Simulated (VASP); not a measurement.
Input of a VASP 6.6.1 run:

File INCAR:

```
ALGO     = Normal         # electronic algorithm
EDIFF    = 1E-6           # SCF threshold, eV
ENCUT    = 500            # plane-wave cutoff, eV
GGA      = CA             # functional
GGA_COMPAT= F            
ISIF     = 2              # what is computed and relaxed
ISMEAR   = 0              # smearing method
LASPH    = T              # aspherical terms in the spheres
LCHARG   = F              # write CHGCAR
LREAL    = F              # projectors in reciprocal space
LWAVE    = F              # write WAVECAR
NBANDS   = 17             # bands
NELM     = 120            # most SCF steps
PREC     = Accurate       # precision mode
SIGMA    = 0.01           # smearing width, eV
```

File KPOINTS:

```
k-points
0
Gamma
  6 6 6
```

File POSCAR:

```
TePb
1.0
    3.1270939218      3.1270939218      0.0000000000
   -3.1270939218      3.1270939218      0.0000000000
    0.0000000000      3.1270939218      3.1962231779
Te Pb
1 1
Direct
    0.5000000000      0.5000000000      0.0000000000
    0.0000000000      0.0000000000      0.0000000000
```

Potentials or basis: VASP PAW LDA potentials, release 64 (Te, Pb_d).

Command:

```bash
$ cat potpaw_LDA.64/Te/POTCAR potpaw_LDA.64/Pb_d/POTCAR > POTCAR
$ mpirun -np 1 vasp_std > vasp.out
```

**Question.** Predict the pressure.

**Answer.** 2.2 GPa.

**Question.** Estimate the band gap on the k mesh.

**Answer.** 0.43 eV.

Stress tensor (GPa, compression positive):
```
3.33 0.00 0.00
0.00 3.33 0.00
0.00 0.00 0.05
```

Caveat: the cell differs from its parent crystal (in-plane strain -0.02, then relaxed in part); spin-orbit coupling is left out, which moves the levels of the heavy elements. A k mesh can miss the band edges.

Time and hardware: the LDA single point behind this (2 atoms in its input) took 35 s of wall time on one MPI rank of AMD EPYC 7R43 (Zen 3). The host was shared, so the time is rough.
